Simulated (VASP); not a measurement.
# Ta in VASP: single point with PBE

Aim: the single point of Ta with PBE.

All numbers are computed with VASP 6.6.1; they aren't measurements. Logs are shortened: lines on timing, memory, paths and dates and some standing lists are left out, and cuts for length are marked.

## Step 1: The cell of the first run

The cell holds a slab with vacuum, 4 atoms: a = 3.319 Å, b = 3.319 Å, c = 18.978 Å, α = 90.00°, β = 90.00°, γ = 90.00°.

## Step 2: Single point, PBE

INCAR reads:

```
SYSTEM = Ta
PREC     = Accurate       ! precision mode
ENCUT    = 400            ! plane-wave cutoff, eV
EDIFF    = 1E-6           ! SCF threshold, eV
ISMEAR   = 0              ! smearing method
SIGMA    = 0.1            ! smearing width, eV
LREAL    = .False.        ! projectors in reciprocal space
LASPH    = .True.         ! aspherical terms in the spheres
NELM     = 120            ! most SCF steps
ALGO     = Normal         ! electronic algorithm
ISIF     = 2              ! what is computed and relaxed
LWAVE    = .False.        ! write WAVECAR
LCHARG   = .False.        ! write CHGCAR
LDIPOL   = .True.       
IDIPOL   = 3            
DIPOL    = 0.5 0.5 0.497
GGA      = PE             ! functional
NBANDS   = 30             ! bands
GGA_COMPAT= .False.      
NELMDL   = -8
```

KPOINTS reads:

```
Automatic mesh
0
Gamma
  14 14 1
  0 0 0
```

POSCAR reads:

```
Ta
1.0
    3.3189671338      0.0000000000      0.0000000000
    0.0000000000      3.3189671338      0.0000000000
    0.0000000000      0.0000000000     18.9784507007
Ta
4
Direct
    0.5000000000      0.5000000000      0.3688393805
    0.0000000000      0.0000000000      0.4562797935
    0.5000000000      0.5000000000      0.5430437207
    0.0000000000      0.0000000000      0.6217396861
```

Potentials or basis: VASP PAW PBE potentials, release 64 (Ta_pv).

The run is started by

```sh
> cat potpaw_PBE.64/Ta_pv/POTCAR > POTCAR
> mpirun -np 1 vasp_std > vasp.out
```

OUTCAR:

```text
SYSTEM = Ta
   PREC = Accurate
   ENCUT = 400
   EDIFF = 1E-6
   ISMEAR = 0
   LREAL = .False.
   LASPH = .True.
   NELM = 120
   ISIF = 2
   GGA = PE
   NELMDL = -8

 ion  position               nearest neighbor table
   1  0.500  0.500  0.369-   2 2.87   2 2.87   2 2.87   2 2.87   3 3.31
   2  0.000  0.000  0.456-   3 2.87   3 2.87   3 2.87   3 2.87   1 2.87   1 2.87   1 2.87   1 2.87
                             4 3.14
   3  0.500  0.500  0.543-   4 2.78   4 2.78   4 2.78   4 2.78   2 2.87   2 2.87   2 2.87   2 2.87
                             1 3.31
   4  0.000  0.000  0.622-   3 2.78   3 2.78   3 2.78   3 2.78   2 3.14

  LATTYP: Found a simple tetragonal cell.
 ALAT       =     3.3189671338
 C/A-ratio  =     5.7181797636

  Lattice vectors:

 A1 = (   3.3189671338,   0.0000000000,   0.0000000000)
 A2 = (   0.0000000000,   3.3189671338,   0.0000000000)
 A3 = (   0.0000000000,   0.0000000000,  18.9784507007)

Analysis of symmetry for initial positions (statically):
=====================================================================
 Subroutine PRICEL returns:
 Original cell was already a primitive cell.

 Routine SETGRP: Setting up the symmetry group for a
 simple tetragonal supercell.

 Subroutine GETGRP returns: Found  8 space group operations
 (whereof  8 operations were pure point group operations)
 out of a pool of 16 trial point group operations.

The static configuration has the point symmetry C_4v.

Analysis of symmetry for dynamics (positions and initial velocities):
=====================================================================
 Subroutine PRICEL returns:
 Original cell was already a primitive cell.

 Routine SETGRP: Setting up the symmetry group for a
 simple tetragonal supercell.

 Subroutine GETGRP returns: Found  8 space group operations
 (whereof  8 operations were pure point group operations)
 out of a pool of 16 trial point group operations.

The dynamic configuration has the point symmetry C_4v.

 Subroutine INISYM returns: Found  8 space group operations
 (whereof  8 operations are pure point group operations),
 and found     1 'primitive' translations

----------------------------------------------------------------------------------------

                                     Primitive cell

  volume of cell :     209.0579

  direct lattice vectors                    reciprocal lattice vectors
     3.318967134  0.000000000  0.000000000     0.301298555  0.000000000  0.000000000
     0.000000000  3.318967134  0.000000000     0.000000000  0.301298555  0.000000000
     0.000000000  0.000000000 18.978450701     0.000000000  0.000000000  0.052691340

  length of vectors
     3.318967134  3.318967134 18.978450701     0.301298555  0.301298555  0.052691340

  position of ions in fractional coordinates (direct lattice)
     0.500000000  0.500000000  0.368839380
     0.000000000  0.000000000  0.456279794
     0.500000000  0.500000000  0.543043721
     0.000000000  0.000000000  0.621739686

  ion indices of the primitive-cell ions
   primitive index   ion index
                 1           1
                 2           2
                 3           3
                 4           4

----------------------------------------------------------------------------------------

 KPOINTS: Automatic mesh

Automatic generation of k-mesh.
 Grid dimensions read from file:
 generate k-points for:   14   14    1

 Generating k-lattice:

  Cartesian coordinates                     Fractional coordinates (reciprocal lattice)
     0.021521325  0.000000000  0.000000000     0.071428571  0.000000000  0.000000000
     0.000000000  0.021521325  0.000000000     0.000000000  0.071428571  0.000000000
     0.000000000  0.000000000  0.052691340     0.000000000  0.000000000  1.000000000

  Length of vectors
     0.021521325  0.021521325  0.052691340

  Shift w.r.t. Gamma in fractional coordinates (k-lattice)
     0.000000000  0.000000000  0.000000000

 Subroutine IBZKPT returns following result:
 ===========================================

 Found     36 irreducible k-points:

 Following reciprocal coordinates:
            Coordinates               Weight
  0.000000  0.000000  0.000000      1.000000
  0.071429  0.000000  0.000000      4.000000
  0.142857  0.000000  0.000000      4.000000
  0.214286  0.000000  0.000000      4.000000
  0.285714  0.000000  0.000000      4.000000
  0.357143  0.000000  0.000000      4.000000
[... 16 lines left out ...]
  0.285714  0.214286  0.000000      8.000000
  0.357143  0.214286  0.000000      8.000000
 [... further k-points ...]
   k-points           NKPTS =     36   k-points in BZ     NKDIM =     36   number of bands    NBANDS=     30
   number of dos      NEDOS =    301   number of ions     NIONS =      4
   total plane-waves  NPLWV =  72576
   dimension x,y,z NGX =    24 NGY =   24 NGZ =  126
   dimension x,y,z NGXF=    48 NGYF=   48 NGZF=  252
   ions per type =               4
   NGX,Y,Z   is equivalent  to a cutoff of  12.02, 12.02, 11.04 a.u.
   NGXF,Y,Z  is equivalent  to a cutoff of  24.04, 24.04, 22.07 a.u.
 SYSTEM =  Ta
   PREC   = accura    normal or accurate (medium, high low for compatibility)
   ISTART =      0    job   : 0-new  1-cont  2-samecut
   ICHARG =      2    charge: 1-file 2-atom 10-const
   ISPIN  =      1    spin polarized calculation?
   LNONCOLLINEAR =      F non collinear calculations
   LSORBIT =      F    spin-orbit coupling
   LASPH  =      T    aspherical Exc in radial PAW
   ENCUT  =  400.0 eV  29.40 Ry    5.42 a.u.   5.41  5.41 30.95*2*pi/ulx,y,z
   NELM   =    120;   NELMIN=  2; NELMDL= -8     # of ELM steps
   EDIFF  = 0.1E-05   stopping-criterion for ELM
   LREAL  =      F    real-space projection
   EDIFFG = 0.1E-04   stopping-criterion for IOM
   NSW    =      0    number of steps for IOM
   IBRION =     -1    ionic relax: 0-MD 1-quasi-New 2-CG
   NFREE  =      0    steps in history (QN), initial steepest desc. (CG)
   ISIF   =      2    stress and relaxation
   ISYM   =      2    0-nonsym 1-usesym 2-fastsym
   POTIM  = 0.5000    time-step for ionic-motion
   TEBEG  =    0.0;   TEEND  =   0.0 temperature during run
   PSTRESS=    0.0 pullay stress
   NELECT =      44.0000    total number of electrons
   NUPDOWN=      -1.0000    fix difference up-down
   EMIN   =  10.00;   EMAX   =-10.00  energy-range for DOS
   EFERMI =   0.00;   METHOD = LEGACY
   ISMEAR =     0;   SIGMA  =   0.10  broadening in eV -4-tet -1-fermi 0-gaus
   EFERMI_NEDOS =   21; number of points for ismear=-14 and -15
   IALGO  =     38    algorithm
   IMIX   =      4    mixing-type and parameters
     AMIX     =   0.40;   BMIX     =  1.00
     AMIX_MAG =   1.60;   BMIX_MAG =  1.00
  volume/ion in A,a.u.               =      52.26       352.70
  Fermi-wavevector in a.u.,A,eV,Ry     =   0.973801  1.840217 12.902244  0.948288
  Thomas-Fermi vector in A             =   2.104210
   LORBIT       =      0    0 simple, 1 ext, 2 COOP (PROOUT), +10 PAW based schemes
   GGA     = PE    functional components
   LHFCALC =     F    Hartree Fock is set to
   AEXX    =    0.0000 exact exchange contribution
   IVDW    =     0    specifies the selected vdW correction
   LEPSILON=     F    determine dielectric tensor
   LRPA    =     F    only Hartree local field effects (RPA)
 non-spin polarized calculation
 Gauss-broadening in eV      SIGMA  =   0.10
  energy-cutoff  :      400.00
  volume of cell :      209.06
 maximum number of plane-waves:      3853
 NGX is ok and might be reduce to    24

 dipolmoment           0.000000      0.000000      0.002043 electrons x Angstroem

 number of electron      44.0000000 magnetization

 dipolmoment           0.000000      0.000000     -0.013109 electrons x Angstroem

 Free energy of the ion-electron system (eV)
  ---------------------------------------------------
  ext. energy  EPLUGINS =         0.00000000
  ---------------------------------------------------
  free energy    TOTEN  =       -43.44476793 eV

  energy without entropy =      -43.42258258  energy(sigma->0) =      -43.43367526

 E-fermi :  -0.3217     XC(G=0):  -5.6253

 val. band max:       -0.3311150113   @ k =   0.5000   0.1429   0.0000
 cond. band min:      -0.3148422191   @ k =   0.0714   0.0000   0.0000
 fundamental gap:      0.0162727922
 Fermi energy:        -0.3217394922

 k-point     1 :       0.0000    0.0000    0.0000
  band No.  band energies     occupation
      1     -35.2730      2.00000
      2     -35.1329      2.00000
      3     -35.1058      2.00000
      4     -35.1058      2.00000
      5     -34.9617      2.00000
      6     -34.9617      2.00000
[... 22 lines left out ...]
     29       1.4212      0.00000
     30       2.2904      0.00000

 k-point     2 :       0.0714    0.0000    0.0000
  band No.  band energies     occupation
      1     -35.2750      2.00000
      2     -35.1365      2.00000
      3     -35.1168      2.00000
      4     -35.1028      2.00000
      5     -34.9751      2.00000
      6     -34.9571      2.00000
[... 22 lines left out ...]
     29       1.9227      0.00000
     30       2.3607      0.00000

 k-point     3 :       0.1429    0.0000    0.0000
  band No.  band energies     occupation
      1     -35.2809      2.00000
      2     -35.1490      2.00000
      3     -35.1462      2.00000
      4     -35.0943      2.00000
      5     -35.0088      2.00000
      6     -34.9438      2.00000
[... 22 lines left out ...]
     29       2.3612      0.00000
     30       2.3910      0.00000

 k-point     4 :       0.2143    0.0000    0.0000
  band No.  band energies     occupation
      1     -35.2902      2.00000
      2     -35.1968      2.00000
      3     -35.1601      2.00000
      4     -35.0821      2.00000
      5     -35.0520      2.00000
      6     -34.9240      2.00000
[... 616 lines left out ...]
     29       2.8093      0.00000
     30       2.9212      0.00000

 k-point    23 :       0.2857    0.2143    0.0000
  band No.  band energies     occupation
      1     -35.2856      2.00000
      2     -35.2290      2.00000
      3     -35.1810      2.00000
      4     -35.1496      2.00000
      5     -35.0939      2.00000
      6     -35.0044      2.00000
[... 22 lines left out ...]
     29       2.9040      0.00000
     30       3.1269      0.00000

 k-point    24 :       0.3571    0.2143    0.0000
  band No.  band energies     occupation
      1     -35.2903      2.00000
      2     -35.2684      2.00000
      3     -35.1880      2.00000
      4     -35.1502      2.00000
      5     -35.1311      2.00000
      6     -34.9891      2.00000
[... 22 lines left out ...]
     29       2.8420      0.00000
     30       3.0216      0.00000

 [... further k-points ...]

------------------------ aborting loop because EDIFF is reached ----------------------------------------

 vacuum level on the upper side and lower side of the slab       (xc-potential included)        -0.287        -0.106

  FORCE on cell =-STRESS in cart. coord.  units (eV):
  Direction    XX          YY          ZZ          XY          YZ          ZX
  --------------------------------------------------------------------------------------
  -------------------------------------------------------------------------------------
  Total       -4.6439802     -4.6439802     -1.2149220      0.0000000      0.0000000     -0.0000000
  in kB      -35.5905161    -35.5905161     -9.3109142      0.0000000      0.0000000     -0.0000000
  external PRESSURE =     -26.8306488 kB  Pullay stress =       0.0000000 kB

 VOLUME and BASIS-vectors are now :
 -----------------------------------------------------------------------------
  energy-cutoff  :      400.00
  volume of cell :      209.06
      direct lattice vectors                 reciprocal lattice vectors
     3.318967134  0.000000000  0.000000000     0.301298555  0.000000000  0.000000000
     0.000000000  3.318967134  0.000000000     0.000000000  0.301298555  0.000000000
     0.000000000  0.000000000 18.978450701     0.000000000  0.000000000  0.052691340

 POSITION                                       TOTAL-FORCE (eV/Angst)
 -----------------------------------------------------------------------------------
      1.65948      1.65948      7.00000        -0.000000      0.000000      0.808474
      0.00000      0.00000      8.65948         0.000000      0.000000     -0.858302
      1.65948      1.65948     10.30613        -0.000000     -0.000000     -0.008770
      0.00000      0.00000     11.79966        -0.000000     -0.000000      0.058598
 -----------------------------------------------------------------------------------
    total drift:                                0.000000     -0.000000     -0.000400

  FREE ENERGIE OF THE ION-ELECTRON SYSTEM (eV)
  ---------------------------------------------------
  free  energy   TOTEN  =       -43.4447679347 eV

  energy  without entropy=      -43.4225825777  energy(sigma->0) =      -43.43367526

 vacuum level on the upper side and lower side of the slab         3.296         3.496
```

It took 8.5 min on 1 thread of AMD EPYC 7R43 (Zen 3), shared host; peak memory 0.26 GiB.

What came out:

- Free energy: -43.4448 eV
- Largest force: 0.858 eV/Å
- Band gap on the k mesh: zero (bands 22 and 23 overlap by 0.54 eV)

Forces on the atoms (eV/Å):
```
Ta   0.000  0.000  0.808
Ta   0.000  0.000 -0.858
Ta   0.000  0.000 -0.009
Ta   0.000  0.000  0.059
```

Caveat: spin-orbit coupling is left out, which moves the levels of the heavy elements.
